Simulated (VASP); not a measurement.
# Ge (R-3m) in VASP: relaxation of the atoms with LDA

Aim: the relaxation of the atoms of Ge with LDA.

Program: VASP 6.6.1. These are calculated values, not measurements. Logs are shortened: lines on timing, memory, paths and dates and some standing lists are left out, and cuts for length are marked.

## Step 1: The cell of the first run

The structure is trigonal, space group R-3m (No. 166). The conventional cell has a = 4.012 Å, b = 4.012 Å, c = 9.759 Å, α = 90.00°, β = 90.00°, γ = 120.00°. Ge (site symmetry 3m) has 4 Ge at 2.44 to 2.45 Å within 3.2 Å.

## Step 2: Relaxation of the atoms, LDA

File INCAR:

```
PREC = Accurate ; ENCUT = 520
EDIFF = 1E-6 ; ISMEAR = 0
SIGMA = 0.05 ; LREAL = False
LASPH = True ; NELM = 80
ALGO = Normal ; ISIF = 2
LWAVE = False ; LCHARG = False
GGA = CA ; IBRION = 2
NSW = 80 ; EDIFFG = -0.005
```

File KPOINTS:

```
regular mesh
0
Gamma
  12 12 12
```

File POSCAR:

```
Ge
1.0
   -0.0129126518      2.8236998482      2.8236998482
    2.8236998482     -0.0129126518      2.8236998482
    2.8236998482      2.8236998482     -0.0129126518
Ge
2
Direct
    0.0000000000      0.0000000000      0.0000000000
    0.2500000000      0.2500000000      0.2500000000
```

Potentials or basis: VASP PAW LDA potentials, release 64 (Ge_d).

Launch:

```bash
cat potpaw_LDA.64/Ge_d/POTCAR > POTCAR
mpirun -np 1 vasp_std > vasp.out
```

OUTCAR:

```text
PREC = Accurate
   ENCUT = 520
   EDIFF = 1E-6
   ISMEAR = 0
   LREAL = False
   LASPH = True
   NELM = 80
   ISIF = 2
   GGA = CA
   IBRION = 2
   NSW = 80
   EDIFFG = -0.005

 ion  position               nearest neighbor table
   1  0.000  0.000  0.000-   2 2.44   2 2.45   2 2.45   2 2.45
   2  0.250  0.250  0.250-   1 2.44   1 2.45   1 2.45   1 2.45

  LATTYP: Found a trigonal (rhomboedric) cell.
 ALAT       =     3.9933354983
 COS(alpha) =     0.4954218651

  Lattice vectors:

 A1 = (  -0.0129126518,   2.8236998482,   2.8236998482)
 A2 = (   2.8236998482,  -0.0129126518,   2.8236998482)
 A3 = (   2.8236998482,   2.8236998482,  -0.0129126518)

Analysis of symmetry for initial positions (statically):
=====================================================================
 Subroutine PRICEL returns:
 Original cell was already a primitive cell.

 Routine SETGRP: Setting up the symmetry group for a
 trigonal (rhombohedral) supercell.

 Subroutine GETGRP returns: Found 12 space group operations
 (whereof  6 operations were pure point group operations)
 out of a pool of 12 trial point group operations.

The static configuration has the point symmetry C_3v.
 The point group associated with its full space group is D_3d.

Analysis of symmetry for dynamics (positions and initial velocities):
=====================================================================
 Subroutine PRICEL returns:
 Original cell was already a primitive cell.

 Routine SETGRP: Setting up the symmetry group for a
 trigonal (rhombohedral) supercell.

 Subroutine GETGRP returns: Found 12 space group operations
 (whereof  6 operations were pure point group operations)
 out of a pool of 12 trial point group operations.

The dynamic configuration has the point symmetry C_3v.
 The point group associated with its full space group is D_3d.

 Subroutine INISYM returns: Found 12 space group operations
 (whereof  6 operations are pure point group operations),
 and found     1 'primitive' translations

----------------------------------------------------------------------------------------

                                     Primitive cell

  volume of cell :      45.3372

  direct lattice vectors                    reciprocal lattice vectors
    -0.012912652  2.823699848  2.823699848    -0.175862632  0.176670539  0.176670539
     2.823699848 -0.012912652  2.823699848     0.176670539 -0.175862632  0.176670539
     2.823699848  2.823699848 -0.012912652     0.176670539  0.176670539 -0.175862632

  length of vectors
     3.993335498  3.993335498  3.993335498     0.305536616  0.305536616  0.305536616

  position of ions in fractional coordinates (direct lattice)
     0.000000000  0.000000000  0.000000000
     0.250000000  0.250000000  0.250000000

  ion indices of the primitive-cell ions
   primitive index   ion index
                 1           1
                 2           2

----------------------------------------------------------------------------------------

 KPOINTS: regular mesh

Automatic generation of k-mesh.
 Grid dimensions read from file:
 generate k-points for:   12   12   12

 Generating k-lattice:

  Cartesian coordinates                     Fractional coordinates (reciprocal lattice)
    -0.014655219  0.014722545  0.014722545     0.083333333  0.000000000  0.000000000
     0.014722545 -0.014655219  0.014722545     0.000000000  0.083333333  0.000000000
[... 54 lines left out ...]
   LSORBIT =      F    spin-orbit coupling
   LASPH  =      T    aspherical Exc in radial PAW
   ENCUT  =  520.0 eV  38.22 Ry    6.18 a.u.   7.42  7.42  7.42*2*pi/ulx,y,z
   NELM   =     80;   NELMIN=  2; NELMDL= -5     # of ELM steps
   EDIFF  = 0.1E-05   stopping-criterion for ELM
   LREAL  =      F    real-space projection
   EDIFFG = -.5E-02   stopping-criterion for IOM
   NSW    =     80    number of steps for IOM
   IBRION =      2    ionic relax: 0-MD 1-quasi-New 2-CG
   NFREE  =      1    steps in history (QN), initial steepest desc. (CG)
   ISIF   =      2    stress and relaxation
   ISYM   =      2    0-nonsym 1-usesym 2-fastsym
   POTIM  = 0.5000    time-step for ionic-motion
   TEBEG  =    0.0;   TEEND  =   0.0 temperature during run
   PSTRESS=    0.0 pullay stress
   NELECT =      28.0000    total number of electrons
   NUPDOWN=      -1.0000    fix difference up-down
   EMIN   =  10.00;   EMAX   =-10.00  energy-range for DOS
   EFERMI =   0.00;   METHOD = LEGACY
   ISMEAR =     0;   SIGMA  =   0.05  broadening in eV -4-tet -1-fermi 0-gaus
   EFERMI_NEDOS =   21; number of points for ismear=-14 and -15
   IALGO  =     38    algorithm
   IMIX   =      4    mixing-type and parameters
     AMIX     =   0.40;   BMIX     =  1.00
     AMIX_MAG =   1.60;   BMIX_MAG =  1.00
  volume/ion in A,a.u.               =      22.67       152.98
  Fermi-wavevector in a.u.,A,eV,Ry     =   1.394150  2.634561 26.445005  1.943653
  Thomas-Fermi vector in A             =   2.517727
   LORBIT       =      0    0 simple, 1 ext, 2 COOP (PROOUT), +10 PAW based schemes
   GGA     = CA    functional components
   LHFCALC =     F    Hartree Fock is set to
   AEXX    =    0.0000 exact exchange contribution
   IVDW    =     0    specifies the selected vdW correction
   LEPSILON=     F    determine dielectric tensor
   LRPA    =     F    only Hartree local field effects (RPA)
 conjugate gradient relaxation of ions
 non-spin polarized calculation
 Gauss-broadening in eV      SIGMA  =   0.05
  energy-cutoff  :      520.00
  volume of cell :       45.34
 maximum number of plane-waves:      1243
 NGX is ok and might be reduce to    30

--------------------------------------- Ionic step        1  -------------------------------------------

 number of electron      28.0000020 magnetization

 Free energy of the ion-electron system (eV)
  ---------------------------------------------------
  ext. energy  EPLUGINS =         0.00000000
  ---------------------------------------------------
  free energy    TOTEN  =       -10.38715358 eV

  energy without entropy =      -10.38707983  energy(sigma->0) =      -10.38711670

------------------------ aborting loop because EDIFF is reached ----------------------------------------

  FORCE on cell =-STRESS in cart. coord.  units (eV):
  Direction    XX          YY          ZZ          XY          YZ          ZX
  --------------------------------------------------------------------------------------
  -------------------------------------------------------------------------------------
  Total       -0.3636348     -0.3636348     -0.3636348      0.1044757      0.1044757      0.1044757
  in kB      -12.8505467    -12.8505467    -12.8505467      3.6920835      3.6920835      3.6920835
  external PRESSURE =     -12.8505467 kB  Pullay stress =       0.0000000 kB

 VOLUME and BASIS-vectors are now :
 -----------------------------------------------------------------------------
  energy-cutoff  :      520.00
  volume of cell :       45.34
      direct lattice vectors                 reciprocal lattice vectors
    -0.012912652  2.823699848  2.823699848    -0.175862632  0.176670539  0.176670539
     2.823699848 -0.012912652  2.823699848     0.176670539 -0.175862632  0.176670539
     2.823699848  2.823699848 -0.012912652     0.176670539  0.176670539 -0.175862632

 POSITION                                       TOTAL-FORCE (eV/Angst)
 -----------------------------------------------------------------------------------
      0.00000      0.00000      0.00000        -0.038063     -0.038063     -0.038063
      1.40862      1.40862      1.40862         0.038063      0.038063      0.038063
 -----------------------------------------------------------------------------------
    total drift:                                0.000000     -0.000000      0.000000

  FREE ENERGIE OF THE ION-ELECTRON SYSTEM (eV)
  ---------------------------------------------------
  free  energy   TOTEN  =       -10.3871535766 eV

  energy  without entropy=      -10.3870798324  energy(sigma->0) =      -10.38711670

--------------------------------------- Ionic step        2  -------------------------------------------

 number of electron      28.0000020 magnetization

 Free energy of the ion-electron system (eV)
  ---------------------------------------------------
  ext. energy  EPLUGINS =         0.00000000
  ---------------------------------------------------
  free energy    TOTEN  =       -10.38735420 eV

  energy without entropy =      -10.38729032  energy(sigma->0) =      -10.38732226

 E-fermi :   4.7028     XC(G=0): -10.2823

 val. band max:        4.7010964240   @ k =   0.5000   0.5000   0.5000
 cond. band min:       4.7508590978   @ k =   0.0000   0.0000   0.0000
 fundamental gap:      0.0497626738
 Fermi energy:         4.7027802468

 k-point     1 :       0.0000    0.0000    0.0000
  band No.  band energies     occupation
      1     -20.2301      2.00000
      2     -20.2252      2.00000
      3     -20.2252      2.00000
      4     -20.1902      2.00000
      5     -20.1902      2.00000
      6     -19.9823      2.00000
[... 481 lines left out ...]
      5     -20.1287      2.00000
      6     -20.0376      2.00000
[... 10 lines left out ...]
     17       9.4137      0.00000
     18      12.1298      0.00000

 [... further k-points ...]

------------------------ aborting loop because EDIFF is reached ----------------------------------------

  FORCE on cell =-STRESS in cart. coord.  units (eV):
  Direction    XX          YY          ZZ          XY          YZ          ZX
  --------------------------------------------------------------------------------------
  -------------------------------------------------------------------------------------
  Total       -0.3665210     -0.3665210     -0.3665210      0.0739147      0.0739147      0.0739147
  in kB      -12.9525435    -12.9525435    -12.9525435      2.6120825      2.6120825      2.6120825
  external PRESSURE =     -12.9525435 kB  Pullay stress =       0.0000000 kB

 VOLUME and BASIS-vectors are now :
 -----------------------------------------------------------------------------
  energy-cutoff  :      520.00
  volume of cell :       45.34
      direct lattice vectors                 reciprocal lattice vectors
    -0.012912652  2.823699848  2.823699848    -0.175862632  0.176670539  0.176670539
     2.823699848 -0.012912652  2.823699848     0.176670539 -0.175862632  0.176670539
     2.823699848  2.823699848 -0.012912652     0.176670539  0.176670539 -0.175862632

 POSITION                                       TOTAL-FORCE (eV/Angst)
 -----------------------------------------------------------------------------------
      5.63265      5.63265      5.63265         0.002215      0.002215      0.002215
      1.41046      1.41046      1.41046        -0.002215     -0.002215     -0.002215
 -----------------------------------------------------------------------------------
    total drift:                                0.000000      0.000000      0.000000

  FREE ENERGIE OF THE ION-ELECTRON SYSTEM (eV)
  ---------------------------------------------------
  free  energy   TOTEN  =       -10.3873541976 eV

  energy  without entropy=      -10.3872903174  energy(sigma->0) =      -10.38732226

 reached required accuracy - stopping structural energy minimisation
```

It took 79 s on 1 thread of AMD EPYC 9R45 (Zen 5), shared host; peak memory 0.21 GiB.

Results:

| Item | Value |
| --- | --- |
| Free energy | -10.3874 eV |
| Energy gained by relaxing | 0.1 meV/atom |
| Ionic steps | 2 |
| Pressure after relaxing | -1.3 GPa |
| Largest force after relaxing | 0.004 eV/Å |
| Band gap on the k mesh | 0.01 eV (least direct gap 0.06 eV) |

Forces on the atoms (eV/Å):
```
Ge   0.002  0.002  0.002
Ge  -0.002 -0.002 -0.002
```

Step by step:
```tsv
step	energy change (eV)	largest force (eV/Å)	pressure (GPa)
1	0.0000	0.0659	-1.29
2	-0.0002	0.0038	-1.30
```

Final structure:
```
Ge
1.0
    -0.01291    2.82370    2.82370
     2.82370   -0.01291    2.82370
     2.82370    2.82370   -0.01291
Ge
2
Direct
  0.99967 0.99967 0.99967
  0.25033 0.25033 0.25033
```

The gap in the log of VASP goes by the Fermi energy; the results here count the filled bands.